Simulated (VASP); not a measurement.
SiC3:

```
C Si
1.0
     2.79640    0.00000    0.00000
     0.00000    2.79640    0.00000
     0.00000    0.00000    4.09004
C Si
3 1
Direct
  0.50000 0.00000 0.78627
  0.50000 0.50000 0.00000
  0.00000 0.50000 0.21373
  0.00000 0.00000 0.50000
```

Program: VASP 6.6.1. Alike in all runs: task single point; potentials or basis VASP PAW PBE potentials, release 64 (C, Si); no spin polarisation; cell as given; smearing gaussian 0.01 eV. Hardware: 1 thread of Intel Xeon 6975P-C, with other jobs on the host.

Question: Order these runs on this cell by their wall time, lowest first.
A. level r2SCAN; k mesh 4 × 4 × 4; cutoff (eV) 660
B. level PBEsol; k mesh 2 × 2 × 2; cutoff (eV) 600
C. level PBE; k mesh 4 × 4 × 4; cutoff (eV) 600

Answer: B (4.6 s), C (9.7 s), A (31 s).

Caveats: all runs use coarse meshes.
